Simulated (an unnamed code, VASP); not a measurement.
# Al3GaN4: VASP beside the unnamed code

POSCAR

```
Al3GaN4
1.0
   -5.0380822009      0.0000000000     -0.0000609628
    0.0000000000     -3.1249488261      0.0000000000
   -0.0066056855      0.0000000000     12.8207859610
Al Ga N
6 2 8
Direct
    0.4999449497      0.5000000000      0.7040486147
    0.4998450839      0.5000000000      0.2820469524
    0.9993651844      0.5000000000      0.1417933759
    0.9994650502      0.5000000000      0.5637950382
    0.9991787027      1.0000000000      0.7734212103
    0.9990788369      1.0000000000      0.3514195480
    0.5005220206      1.0000000000      0.0706027621
    0.5006218864      1.0000000000      0.4926044243
    0.8893097405      1.0000000000      0.0706502575
    0.8894096063      1.0000000000      0.4926519198
    0.8774910097      0.5000000000      0.7039968000
    0.8773911439      0.5000000000      0.2819951378
    0.3746205329      0.5000000000      0.1442321528
    0.3747203987      0.5000000000      0.5662338151
    0.3767686646      1.0000000000      0.7709821612
    0.3766687988      1.0000000000      0.3489804989
```

File INCAR.step1:

```
PREC = Accurate
ENCUT = 520
ISMEAR = 0
SIGMA = 0.05
LREAL = Auto
LASPH = True
NELM = 60
NBANDS = 56
GGA = PE
ALGO = Normal
EDIFF = 1E-4
LWAVE = True
LCHARG = False
```

Contents of INCAR.step2:

```
PREC = Accurate
ENCUT = 520
EDIFF = 1E-6
ISMEAR = 0
SIGMA = 0.05
LREAL = Auto
LASPH = True
NELM = 60
ALGO = Normal
ISIF = 2
LWAVE = False
LCHARG = False
METAGGA = R2SCAN
LMIXTAU = True
NBANDS = 56
ISTART = 1
```

Contents of KPOINTS:

```
regular mesh
0
Gamma
  5 7 2
```

Input for the unnamed code:

```yaml
crystal:
  lattice:
    - [-5.0380822009, 0.0, -6.09628e-05]
    - [0.0, -3.1249488261, 0.0]
    - [-0.0066056855, 0.0, 12.820785961]
  atoms:
    - { symbol: Al, position: [0.4999449497, 0.5, 0.7040486147] }
    - { symbol: Al, position: [0.4998450839, 0.5, 0.2820469524] }
    - { symbol: Al, position: [0.9993651844, 0.5, 0.1417933759] }
    - { symbol: Al, position: [0.9994650502, 0.5, 0.5637950382] }
    - { symbol: Al, position: [0.9991787027, 1.0, 0.7734212103] }
    - { symbol: Al, position: [0.9990788369, 1.0, 0.351419548] }
    - { symbol: Ga, position: [0.5005220206, 1.0, 0.0706027621] }
    - { symbol: Ga, position: [0.5006218864, 1.0, 0.4926044243] }
    - { symbol: "N", position: [0.8893097405, 1.0, 0.0706502575] }
    - { symbol: "N", position: [0.8894096063, 1.0, 0.4926519198] }
    - { symbol: "N", position: [0.8774910097, 0.5, 0.7039968] }
    - { symbol: "N", position: [0.8773911439, 0.5, 0.2819951378] }
    - { symbol: "N", position: [0.3746205329, 0.5, 0.1442321528] }
    - { symbol: "N", position: [0.3747203987, 0.5, 0.5662338151] }
    - { symbol: "N", position: [0.3767686646, 1.0, 0.7709821612] }
    - { symbol: "N", position: [0.3766687988, 1.0, 0.3489804989] }
basis:
  ecutwfc: 500
kpoints:
  mp_grid: { grid: [5, 7, 2] }
hamiltonian:
  xc: r2scan
scf:
  occupations: { method: gaussian, width: 0.05 }
output:
  forces: true
  stress: true
  eigenvalues: true
```

Alike in both runs: task single point; functional r2SCAN; k mesh 5 × 7 × 2; occupations gaussian, width 0.05 eV; no spin polarisation.

|  | VASP | unnamed code |
| --- | --- | --- |
| version | VASP 6.6.1 | unnamed code |
| potentials or method | VASP PAW PBE potentials, release 64 (Al, Ga_d, N) | scalar-relativistic, plane waves, PAW |
| plane-wave cutoff (eV) | 520 | 500 |
| valence electrons in the cell | 84 | 84 |

VASP gave:

* gap on the k mesh at the Fermi level (eV): 1.56
* least direct gap on the mesh (eV): 1.64
* pressure (GPa): -3.9
* traceless stress, the component that is largest in VASP (GPa): 3.17
* rms of the force components (eV/Å): 0.728

What did the unnamed code give for the same quantities?

gap on the k mesh at the Fermi level (eV): 1.56; least direct gap on the mesh (eV): 1.64; pressure (GPa): -3.9; traceless stress, the component that is largest in VASP (GPa): 3.10; rms of the force components (eV/Å): 0.738.

VASP's potentials were made for PBE, not for r2SCAN. Atom by atom the forces differ by 0.031 eV/Å (rms over components). With one functional, cell and mesh, what is left measures potentials, basis and numerics.

Time and hardware:

|  | VASP | unnamed code |
| --- | --- | --- |
| wall time | not given | 34 s |
| run on | 1 core | 2 threads |
| processor | AMD EPYC 9R45 (Zen 5) | Arm Neoverse V1 |
| launch command | `mpirun -np 1 vasp_std > vasp.out` | `dft run input.yaml --threads 2 --pin off --max-ram 5120MiB --backend cpu --events-out ev --progress --plain --runs-dir out` |

Each run was timed once on a shared host, so it is rough. A time includes anything else that the run computed. The unnamed code was a development build.
